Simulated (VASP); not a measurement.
# AlCo (rocksalt type) (Fm-3m) in VASP: single point with r2SCAN

Aim: the single point of AlCo (rocksalt type) with r2SCAN.

All numbers are computed with VASP 6.6.1; they aren't measurements. Logs are shortened: lines on timing, memory, paths and dates and some standing lists are left out, and cuts for length are marked.

**1. The cell of the first run**

It takes space group Fm-3m (No. 225, cubic). The conventional cell has a = 3.881 Å, b = 3.881 Å, c = 3.881 Å, α = 90.00°, β = 90.00°, γ = 90.00°. Co (site symmetry m-3m) has 6 Al at 1.94 Å within 2.6 Å. Al (site symmetry m-3m) has 6 Co at 1.94 Å within 2.6 Å.

**2. Single point, r2SCAN (7.30 Å³/atom)**

File POSCAR:

```
AlCo
1.0
    0.0000000000      1.9403072720      1.9403072720
    1.9403072720      0.0000000000      1.9403072720
    1.9403072720      1.9403072720      0.0000000000
Co Al
1 1
Direct
    0.0000000000      0.0000000000      0.0000000000
    0.5000000000      0.5000000000      0.5000000000
```

File INCAR.step1:

```
SYSTEM = AlCo
PREC     = Accurate       ! precision mode
ENCUT    = 660            ! plane-wave cutoff, eV
ISMEAR   = -1             ! smearing method
SIGMA    = 0.08           ! smearing width, eV
LREAL    = .False.        ! projectors in reciprocal space
LASPH    = .True.         ! aspherical terms in the spheres
NELM     = 120            ! most SCF steps
NBANDS   = 13             ! bands
GGA      = PE             ! functional
ALGO     = Normal         ! electronic algorithm
EDIFF    = 1E-5           ! SCF threshold, eV
LWAVE    = .True.         ! write WAVECAR
LCHARG   = .False.        ! write CHGCAR
GGA_COMPAT= .False.
```

File INCAR.step2:

```
SYSTEM = AlCo
PREC     = Accurate       ! precision mode
ENCUT    = 660            ! plane-wave cutoff, eV
EDIFF    = 1E-6           ! SCF threshold, eV
ISMEAR   = -1             ! smearing method
SIGMA    = 0.08           ! smearing width, eV
LREAL    = .False.        ! projectors in reciprocal space
LASPH    = .True.         ! aspherical terms in the spheres
NELM     = 120            ! most SCF steps
ALGO     = Normal         ! electronic algorithm
ISIF     = 2              ! what is computed and relaxed
LWAVE    = .False.        ! write WAVECAR
LCHARG   = .True.         ! write CHGCAR
METAGGA  = R2SCAN         ! meta-GGA
LMIXTAU  = .True.       
LELF     = .True.         ! ELF
LVHAR    = .True.       
NBANDS   = 13             ! bands
ISTART   = 1            
GGA_COMPAT= .False.
```

File KPOINTS:

```
Automatic mesh
0
Gamma
  15 15 15
  0 0 0
```

Potentials or basis: VASP PAW PBE potentials, release 64 (Co, Al).

The run is started by

```bash
$ cat potpaw_PBE.64/Co/POTCAR potpaw_PBE.64/Al/POTCAR > POTCAR
$ cp INCAR.step1 INCAR
$ mpirun -np 1 vasp_std > vasp.out
$ cp INCAR.step2 INCAR
$ mpirun -np 1 vasp_std > vasp.out
```

OUTCAR:

```text
SYSTEM = AlCo
   PREC = Accurate
   ENCUT = 660
   EDIFF = 1E-6
   ISMEAR = -1
   LREAL = .False.
   LASPH = .True.
   NELM = 120
   ISIF = 2
   METAGGA = R2SCAN
   ISTART = 1

 ion  position               nearest neighbor table
   1  0.000  0.000  0.000-   2 1.94   2 1.94   2 1.94   2 1.94   2 1.94   2 1.94
   2  0.500  0.500  0.500-   1 1.94   1 1.94   1 1.94   1 1.94   1 1.94   1 1.94

  LATTYP: Found a face centered cubic cell.
 ALAT       =     3.8806145440

  Lattice vectors:

 A1 = (   0.0000000000,   1.9403072720,   1.9403072720)
 A2 = (   1.9403072720,   0.0000000000,   1.9403072720)
 A3 = (   1.9403072720,   1.9403072720,   0.0000000000)

Analysis of symmetry for initial positions (statically):
=====================================================================
 Subroutine PRICEL returns:
 Original cell was already a primitive cell.

 Routine SETGRP: Setting up the symmetry group for a
 face centered cubic supercell.

 Subroutine GETGRP returns: Found 48 space group operations
 (whereof 48 operations were pure point group operations)
 out of a pool of 48 trial point group operations.

The static configuration has the point symmetry O_h .

Analysis of symmetry for dynamics (positions and initial velocities):
=====================================================================
 Subroutine PRICEL returns:
 Original cell was already a primitive cell.

 Routine SETGRP: Setting up the symmetry group for a
 face centered cubic supercell.

 Subroutine GETGRP returns: Found 48 space group operations
 (whereof 48 operations were pure point group operations)
 out of a pool of 48 trial point group operations.

The dynamic configuration has the point symmetry O_h .

 Subroutine INISYM returns: Found 48 space group operations
 (whereof 48 operations are pure point group operations),
 and found     1 'primitive' translations

----------------------------------------------------------------------------------------

                                     Primitive cell

  volume of cell :      14.6097

  direct lattice vectors                    reciprocal lattice vectors
     0.000000000  1.940307272  1.940307272    -0.257691144  0.257691144  0.257691144
     1.940307272  0.000000000  1.940307272     0.257691144 -0.257691144  0.257691144
     1.940307272  1.940307272  0.000000000     0.257691144  0.257691144 -0.257691144

  length of vectors
     2.744008859  2.744008859  2.744008859     0.446334154  0.446334154  0.446334154

  position of ions in fractional coordinates (direct lattice)
     0.000000000  0.000000000  0.000000000
     0.500000000  0.500000000  0.500000000

  ion indices of the primitive-cell ions
   primitive index   ion index
                 1           1
                 2           2

----------------------------------------------------------------------------------------

 KPOINTS: Automatic mesh

Automatic generation of k-mesh.
 Grid dimensions read from file:
 generate k-points for:   15   15   15

 Generating k-lattice:

  Cartesian coordinates                     Fractional coordinates (reciprocal lattice)
    -0.017179410  0.017179410  0.017179410     0.066666667  0.000000000  0.000000000
     0.017179410 -0.017179410  0.017179410     0.000000000  0.066666667  0.000000000
     0.017179410  0.017179410 -0.017179410     0.000000000  0.000000000  0.066666667

  Length of vectors
     0.029755610  0.029755610  0.029755610

  Shift w.r.t. Gamma in fractional coordinates (k-lattice)
     0.000000000  0.000000000  0.000000000

 Subroutine IBZKPT returns following result:
 ===========================================

 Found    120 irreducible k-points:

 Following reciprocal coordinates:
            Coordinates               Weight
  0.000000  0.000000  0.000000      1.000000
  0.066667  0.000000  0.000000      8.000000
  0.133333  0.000000  0.000000      8.000000
  0.200000  0.000000  0.000000      8.000000
  0.266667  0.000000  0.000000      8.000000
  0.333333  0.000000  0.000000      8.000000
[... 16 lines left out ...]
  0.133333  0.133333  0.000000      6.000000
  0.200000  0.133333  0.000000     24.000000
 [... further k-points ...]
   k-points           NKPTS =    120   k-points in BZ     NKDIM =    120   number of bands    NBANDS=     13
   number of dos      NEDOS =    301   number of ions     NIONS =      2
   total plane-waves  NPLWV =  13824
   dimension x,y,z NGX =    24 NGY =   24 NGZ =   24
   dimension x,y,z NGXF=    48 NGYF=   48 NGZF=   48
   ions per type =               1   1
   NGX,Y,Z   is equivalent  to a cutoff of  14.54, 14.54, 14.54 a.u.
   NGXF,Y,Z  is equivalent  to a cutoff of  29.08, 29.08, 29.08 a.u.
 SYSTEM =  AlCo
   PREC   = accura    normal or accurate (medium, high low for compatibility)
   ISTART =      1    job   : 0-new  1-cont  2-samecut
   ICHARG =      0    charge: 1-file 2-atom 10-const
   ISPIN  =      1    spin polarized calculation?
   LNONCOLLINEAR =      F non collinear calculations
   LSORBIT =      F    spin-orbit coupling
   LASPH  =      T    aspherical Exc in radial PAW
   ENCUT  =  660.0 eV  48.51 Ry    6.96 a.u.   5.75  5.75  5.75*2*pi/ulx,y,z
   NELM   =    120;   NELMIN=  2; NELMDL=  0     # of ELM steps
   EDIFF  = 0.1E-05   stopping-criterion for ELM
   LREAL  =      F    real-space projection
   EDIFFG = 0.1E-04   stopping-criterion for IOM
   NSW    =      0    number of steps for IOM
   IBRION =     -1    ionic relax: 0-MD 1-quasi-New 2-CG
   NFREE  =      0    steps in history (QN), initial steepest desc. (CG)
   ISIF   =      2    stress and relaxation
   ISYM   =      2    0-nonsym 1-usesym 2-fastsym
   POTIM  = 0.5000    time-step for ionic-motion
   TEBEG  =    0.0;   TEEND  =   0.0 temperature during run
   PSTRESS=    0.0 pullay stress
   NELECT =      12.0000    total number of electrons
   NUPDOWN=      -1.0000    fix difference up-down
   EMIN   =  10.00;   EMAX   =-10.00  energy-range for DOS
   EFERMI =   0.00;   METHOD = LEGACY
   ISMEAR =    -1;   SIGMA  =   0.08  broadening in eV -4-tet -1-fermi 0-gaus
   EFERMI_NEDOS =   21; number of points for ismear=-14 and -15
   IALGO  =     38    algorithm
   IMIX   =      4    mixing-type and parameters
     AMIX     =   0.40;   BMIX     =  1.00
     AMIX_MAG =   1.60;   BMIX_MAG =  1.00
  volume/ion in A,a.u.               =       7.30        49.30
  Fermi-wavevector in a.u.,A,eV,Ry     =   1.533162  2.897256 31.981664  2.350586
  Thomas-Fermi vector in A             =   2.640268
   LORBIT       =      0    0 simple, 1 ext, 2 COOP (PROOUT), +10 PAW based schemes
   METAGGA = R2SCAN    functional components
   LHFCALC =     F    Hartree Fock is set to
   AEXX    =    0.0000 exact exchange contribution
   IVDW    =     0    specifies the selected vdW correction
   LEPSILON=     F    determine dielectric tensor
   LRPA    =     F    only Hartree local field effects (RPA)
 non-spin polarized calculation
  energy-cutoff  :      660.00
  volume of cell :       14.61
 maximum number of plane-waves:       576
   NGX = 11   NGY = 11   NGZ = 11

 number of electron      12.0000001 magnetization

 Free energy of the ion-electron system (eV)
  ---------------------------------------------------
  ext. energy  EPLUGINS =         0.00000000
  ---------------------------------------------------
  free energy    TOTEN  =       -13.14744933 eV

  energy without entropy =      -13.13835599  energy(sigma->0) =      -13.14290266

 E-fermi :  18.8248     XC(G=0): -15.7879

 val. band max:       18.8214204018   @ k =  -0.3333   0.4000   0.1333
 cond. band min:      18.8884284681   @ k =  -0.4000   0.3333   0.0000
 fundamental gap:      0.0670080663
 Fermi energy:        18.8248141049

 k-point     1 :       0.0000    0.0000    0.0000
  band No.  band energies     occupation
      1       3.2582      2.00000
      2      14.1826      2.00000
      3      14.1826      2.00000
      4      14.1826      2.00000
      5      14.8945      2.00000
      6      14.8945      2.00000
      7      31.5698      0.00000
      8      32.6716      0.00000
      9      32.6716      0.00000
     10      32.6716      0.00000
     11      34.4928      0.00000
     12      34.4928      0.00000
     13      34.4928      0.00000

 k-point     2 :       0.0667    0.0000    0.0000
  band No.  band energies     occupation
      1       3.4069      2.00000
      2      14.0788      2.00000
      3      14.2398      2.00000
      4      14.2398      2.00000
      5      14.8882      2.00000
      6      14.8882      2.00000
      7      30.6495      0.00000
      8      32.1351      0.00000
      9      32.4156      0.00000
     10      32.4156      0.00000
     11      34.8488      0.00000
     12      34.8489      0.00000
     13      35.8828      0.00000

 k-point     3 :       0.1333    0.0000    0.0000
  band No.  band energies     occupation
      1       3.8467      2.00000
      2      13.7902      2.00000
      3      14.3498      2.00000
      4      14.3498      2.00000
      5      14.9315      2.00000
      6      14.9315      2.00000
      7      28.4495      0.00000
      8      31.8872      0.00000
      9      31.8872      0.00000
     10      32.2207      0.00000
     11      35.5948      0.00000
     12      35.5948      0.00000
     13      37.6541      0.00000
[... 305 lines left out ...]
 k-point    23 :       0.1333    0.1333    0.0000
  band No.  band energies     occupation
      1       4.0418      2.00000
      2      13.6184      2.00000
      3      14.5336      2.00000
      4      14.5336      2.00000
      5      14.6001      2.00000
      6      15.0669      2.00000
      7      29.7764      0.00000
      8      29.7764      0.00000
      9      30.2454      0.00000
     10      32.6539      0.00000
     11      35.7467      0.00000
     12      36.9180      0.00000
     13      36.9180      0.00000

 k-point    24 :       0.2000    0.1333    0.0000
  band No.  band energies     occupation
      1       4.5647      2.00000
      2      13.3130      2.00000
      3      14.3783      2.00000
      4      14.6535      2.00000
      5      14.8250      2.00000
      6      15.2411      2.00000
      7      27.7608      0.00000
      8      28.9106      0.00000
      9      30.5711      0.00000
     10      33.0870      0.00000
     11      33.8839      0.00000
     12      37.0999      0.00000
     13      37.6151      0.00000

 [... further k-points ...]

------------------------ aborting loop because EDIFF is reached ----------------------------------------

  FORCE on cell =-STRESS in cart. coord.  units (eV):
  Direction    XX          YY          ZZ          XY          YZ          ZX
  --------------------------------------------------------------------------------------
  -------------------------------------------------------------------------------------
  Total       24.2911060     24.2911060     24.2911060      0.0000000      0.0000000      0.0000000
  in kB     2663.8903324   2663.8903324   2663.8903324      0.0000000      0.0000000      0.0000000
  external PRESSURE =    2663.8903324 kB  Pullay stress =       0.0000000 kB

 VOLUME and BASIS-vectors are now :
 -----------------------------------------------------------------------------
  energy-cutoff  :      660.00
  volume of cell :       14.61
      direct lattice vectors                 reciprocal lattice vectors
     0.000000000  1.940307272  1.940307272    -0.257691144  0.257691144  0.257691144
     1.940307272  0.000000000  1.940307272     0.257691144 -0.257691144  0.257691144
     1.940307272  1.940307272  0.000000000     0.257691144  0.257691144 -0.257691144

 POSITION                                       TOTAL-FORCE (eV/Angst)
 -----------------------------------------------------------------------------------
      0.00000      0.00000      0.00000         0.000000      0.000000     -0.000000
      1.94031      1.94031      1.94031        -0.000000     -0.000000      0.000000
 -----------------------------------------------------------------------------------
    total drift:                                0.000000     -0.000000     -0.000000

  FREE ENERGIE OF THE ION-ELECTRON SYSTEM (eV)
  ---------------------------------------------------
  free  energy   TOTEN  =       -13.1474493282 eV

  energy  without entropy=      -13.1383559919  energy(sigma->0) =      -13.14290266
```

Wall time 1.7 min (1 thread of Intel Xeon (Emerald Rapids), shared host); peak memory 0.17 GiB.

What came out:

```yaml
Free_energy: -13.1474 eV
Pressure: 266.4 GPa
Band_gap_on_the_k_mesh: zero (bands 6 and 7 overlap by 0.16 eV)
```

Caveat: the cell stands under pressure; the PAW data sets were made with another functional, which shifts forces and pressure a little; the run has no spin polarisation. Spin polarisation is off, so any magnetic state and its effect on volume and gap are missing.

The gap in the log of VASP goes by the Fermi energy; the results here count the filled bands.